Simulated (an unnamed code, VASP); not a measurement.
## CrCuTe3 in VASP and in the unnamed code

```
CELL_PARAMETERS angstrom
5.10126 0.00000 0.00000
0.00000 5.10126 0.00000
0.00000 0.00000 5.51558
ATOMIC_POSITIONS crystal
Cr 0.00000 0.00000 0.00000
Cu 0.50000 0.50000 0.50000
Te 0.00000 0.00000 0.50000
Te 0.00000 0.50000 0.00000
Te 0.50000 0.00000 0.00000
```

Change from the starting cell: species swapped into the KCrF3 type (P4/mmm, No. 123).

Alike in both runs: task relaxation of cell and atoms; functional PBE; k mesh 8 × 8 × 8; occupations gaussian, width 0.1 eV; collinear spin.

|  | VASP | unnamed code |
| --- | --- | --- |
| version | VASP 6.6.1 | unnamed code |
| potentials or method | VASP PAW PBE potentials, release 64 (Cr_pv, Cu, Te) | scalar-relativistic, plane waves, PAW |
| plane-wave cutoff (eV) | 600 | 420 |
| valence electrons in the cell | 41 | 81 |

VASP gave:

```
gap on the k mesh at the Fermi level, each at its own relaxed structure (eV)  : none
net moment per atom (μB)                                                      : 0.40
size of the moment on the site where the two differ most (μB)                 : 2.69
relaxed volume (Å³/atom)                                                      : 28.29
relaxed length of the cell vector where the two differ most in proportion (Å) : 5.233
```

Task: Estimate the unnamed code's values.

Result: gap on the k mesh at the Fermi level, each at its own relaxed structure (eV): none; net moment per atom (μB): 0.40; size of the moment on the site where the two differ most (μB): 2.60; relaxed volume (Å³/atom): 28.35; relaxed length of the cell vector where the two differ most in proportion (Å): 5.220.

Site moments also hang on the region over which each program counts them. A gap of «none» marks a metal or a gap that the smearing closes. VASP's potentials hold 41 valence electrons a cell and the unnamed code's 81, so a difference there can come from the potentials and not from the codes.

Neither program's run includes spin-orbit coupling.

Run times:

- unnamed code: 12 min of wall time on 1 thread of an Arm Neoverse V1, started by `dft run input.yaml --threads 1 --pin off --max-ram 2560MiB --backend cpu --events-out ev --progress --plain --runs-dir out`.

Each run was timed once on a shared host, so it is rough. The unnamed code's time covers its whole relaxation, of 6 steps. The unnamed code was a development build.
